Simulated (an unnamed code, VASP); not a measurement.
**One calculation of MoSe3, two programs**

INCAR

```
PREC = Accurate
ENCUT = 500
EDIFF = 1E-6
ISMEAR = 0
SIGMA = 0.1
LREAL = False
LASPH = True
NELM = 200
ALGO = Normal
ISIF = 2
LWAVE = False
LCHARG = False
ISPIN = 2
MAGMOM = 1 0 0 0
LORBIT = 11
LMAXMIX = 4
GGA = PE
NBANDS = 28
GGA_COMPAT = False
```

The input KPOINTS:

```
regular mesh
0
Gamma
  6 6 2
```

Contents of POSCAR:

```
MoSe3
1.0
    3.2297923421      0.0000000000      0.0000000000
   -1.6148961710      2.7970822172      0.0000000000
    0.0000000000      0.0000000000     10.1653990438
Mo Se
1 3
Direct
    0.3333333333      0.6666666667      0.5000000000
    0.0000000000      0.0000000000      0.6679629478
    0.0000000000      0.0000000000      0.3320370522
    0.3333333333      0.6666666667      0.0000000000
```

Input for the unnamed code:

```yaml
crystal:
  lattice:
    - [3.2297923421, 0.0, 0.0]
    - [-1.614896171, 2.7970822172, 0.0]
    - [0.0, 0.0, 10.1653990438]
  atoms:
    - { symbol: Mo, position: [0.3333333333, 0.6666666667, 0.5], spin: 1.0 }
    - { symbol: Se, position: [0.0, 0.0, 0.6679629478] }
    - { symbol: Se, position: [0.0, 0.0, 0.3320370522] }
    - { symbol: Se, position: [0.3333333333, 0.6666666667, 0.0] }
basis:
  ecutwfc: 420
kpoints:
  mp_grid: { grid: [6, 6, 2] }
hamiltonian:
  xc: pbe
scf:
  occupations: { method: gaussian, width: 0.1 }
  lower_state_search: "off"
output:
  forces: true
  stress: true
  eigenvalues: true
  populations: true
magnetization:
  spin_polarized: true
```

Change from the starting cell: species swapped into the Re3N type (P-6m2, No. 187).

Alike in both runs: task single point; functional PBE; k mesh 6 × 6 × 2; occupations gaussian, width 0.1 eV; collinear spin.

|  | VASP | unnamed code |
| --- | --- | --- |
| version | VASP 6.6.1 | unnamed code |
| potentials or method | VASP PAW PBE potentials, release 64 (Mo_sv, Se), cutoff 500 eV | scalar-relativistic, plane waves, PAW |
| valence electrons in the cell | 32 | 62 |

```csv
,VASP,unnamed code,unnamed code less VASP
gap on the k mesh at the Fermi level (eV),none,none,-
pressure (GPa),-0.1,-0.2,-0.18
"traceless stress, the component that is largest in VASP (GPa)",1.02,0.97,-0.054
rms of the force components (eV/Å),0.005,0.011,+0.0060
net moment per atom (μB),0.05,0.05,0.000
size of the moment on the site where the two differ most (μB),0.11,0.15,+0.039
```

Site moments also hang on the region over which each program counts them. Atom by atom the forces differ by 0.015 eV/Å (rms over components). A gap of «none» marks a metal or a gap that the smearing closes. VASP's potentials hold 32 valence electrons a cell and the unnamed code's 62, so a difference there can come from the potentials and not from the codes.

The k mesh is coarse, so the values compare programs but aren't converged.

Cost of the runs:

- unnamed code: 17 s of wall time on 1 thread of an Arm Neoverse V1, started by `dft run input.yaml --threads 1 --pin off --max-ram 2560MiB --backend cpu --events-out ev --progress --plain --runs-dir out`.

Each time is that of a single run on a shared host, so it is rough. A run may also have computed things that aren't shown. The unnamed code was a development build. These times show the scale of the cost.
